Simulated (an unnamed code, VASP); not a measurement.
**Ag: VASP beside the unnamed code**

```
Ag
1.0
     2.98175    0.00000    0.00000
    -1.49087    2.58227    0.00000
     0.00000    0.00000    4.50309
Ag
2
Direct
  0.33333 0.66667 0.25000
  0.66667 0.33333 0.75000
```

Change from the starting cell: strain +0.040 along x and y, -0.040 along z, atoms carried along.

Alike in both runs: task single point; functional PBEsol; k mesh 24 × 24 × 14; occupations gaussian, width 0.15 eV; no spin polarisation.

|  | VASP | unnamed code |
| --- | --- | --- |
| version | VASP 6.6.1 | unnamed code |
| potentials or method | VASP PAW PBE potentials, release 64 (Ag) | scalar-relativistic, plane waves, PAW |
| plane-wave cutoff (eV) | 520 | 420 |
| valence electrons in the cell | 22 | 38 |

```tsv
	VASP	unnamed code	unnamed code less VASP
gap on the k mesh at the Fermi level (eV)	none	none	-
pressure (GPa)	-3.4	-3.2	+0.25
traceless stress, the component that is largest in VASP (GPa)	4.58	4.63	+0.049
```

VASP's potentials were made for PBE, not for PBEsol. A gap of «none» marks a metal or a gap that the smearing closes. With one functional, cell and mesh, what is left measures potentials, basis and numerics. VASP's potentials hold 22 valence electrons a cell and the unnamed code's 38, so a difference there can come from the potentials and not from the codes.

How long it took:

- unnamed code: 7.7 s of wall time on 2 threads of an Arm Neoverse V1, started by `dft run input.yaml --threads 2 --pin off --max-ram 5120MiB --backend cpu --events-out ev --progress --plain --runs-dir out`.

Each run was timed once on a host shared with other jobs, which can slow it. A run may also have computed things that aren't shown. The unnamed code was a development build.
